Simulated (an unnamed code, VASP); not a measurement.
## Lu: VASP beside the unnamed code

```
Lu
1.0
     3.09117    0.00000    0.00000
     0.00000    3.09117    0.00000
     0.00000    0.00000    3.09117
Lu
1
Cartesian
  0.0000 0.0000 0.0000
```

Alike in both runs: task single point; functional LDA; k mesh 12 × 12 × 12; occupations fermi-dirac, width 0.1 eV; no spin polarisation.

|  | VASP | unnamed code |
| --- | --- | --- |
| version | VASP 6.6.1 | unnamed code |
| potentials or method | VASP PAW PBE potentials, release 64 (Lu) | plane waves (420 eV) with PAW, scalar-relativistic |
| plane-wave cutoff (eV) | 520 | 420 |
| valence electrons in the cell | 25 | 25 |

```tsv
	VASP	unnamed code	unnamed code less VASP
pressure (GPa)	-1.1	-1.2	-0.09
```

VASP's potentials were made for PBE, not for LDA, and the unnamed code warns of the same on its side. LDA's correlation is that of Perdew and Zunger in VASP and of Perdew and Wang (1992) in the unnamed code.

Spin-orbit coupling is off throughout.
